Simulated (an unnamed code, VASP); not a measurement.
One calculation of Ga2Sb, two programs

The input INCAR:

```
SYSTEM = Ga2Sb
PREC = Accurate
ENCUT = 520
EDIFF = 1E-6
ISMEAR = 0
SIGMA = 0.1
LREAL = .False.
LASPH = .True.
NELM = 100
ALGO = Fast
ISIF = 2
LWAVE = .False.
LCHARG = .False.
GGA = PE
NBANDS = 40
```

Contents of KPOINTS:

```
Automatic mesh
0
Gamma
  9 9 6
  0 0 0
```

POSCAR

```
Ga2Sb
1.0
    5.1173393127      0.0000000000      0.0000000000
   -2.5586696563      4.4317458446      0.0000000000
    0.0000000000      0.0000000000      6.3944595184
Ga Sb
4 2
Direct
    0.6666666667      0.3333333333      0.2500000000
    0.3333333333      0.6666666667      0.7500000000
    0.0000000000      0.0000000000      0.5000000000
    0.0000000000      0.0000000000      0.0000000000
    0.6666666667      0.3333333333      0.7500000000
    0.3333333333      0.6666666667      0.2500000000
```

Input for the unnamed code:

```yaml
crystal:
  lattice:
    - [5.1173393127, 0.0, 0.0]
    - [-2.5586696563, 4.4317458446, 0.0]
    - [0.0, 0.0, 6.3944595184]
  atoms:
    - { symbol: Ga, position: [0.6666666667, 0.3333333333, 0.25] }
    - { symbol: Ga, position: [0.3333333333, 0.6666666667, 0.75] }
    - { symbol: Ga, position: [0.0, 0.0, 0.5] }
    - { symbol: Ga, position: [0.0, 0.0, 0.0] }
    - { symbol: Sb, position: [0.6666666667, 0.3333333333, 0.75] }
    - { symbol: Sb, position: [0.3333333333, 0.6666666667, 0.25] }
basis:
  ecutwfc: 420
kpoints:
  mp_grid: { grid: [9, 9, 6] }
hamiltonian:
  xc: pbe
scf:
  occupations: { method: gaussian, width: 0.1 }
output:
  forces: true
  stress: true
  eigenvalues: true
```

Alike in both runs: task single point; functional PBE; k mesh 9 × 9 × 6; occupations gaussian, width 0.1 eV; no spin polarisation.

|  | VASP | unnamed code |
| --- | --- | --- |
| version | VASP 6.6.1 | unnamed code |
| potentials or method | VASP PAW PBE potentials, release 64 (Ga_d, Sb), cutoff 520 eV | scalar-relativistic, plane waves, PAW |
| valence electrons in the cell | 62 | 82 |

VASP gave:

```
gap on the k mesh at the Fermi level (eV)                     : none
pressure (GPa)                                                : -2.4
traceless stress, the component that is largest in VASP (GPa) : -0.63
```

Q: Estimate the unnamed code's values.

A: gap on the k mesh at the Fermi level (eV): none; pressure (GPa): -2.4; traceless stress, the component that is largest in VASP (GPa): -0.62.

A gap of «none» marks a metal or a gap that the smearing closes. With one functional, cell and mesh, what is left measures potentials, basis and numerics. VASP's potentials hold 62 valence electrons a cell and the unnamed code's 82, so a difference there can come from the potentials and not from the codes.

Spin-orbit coupling is off throughout.
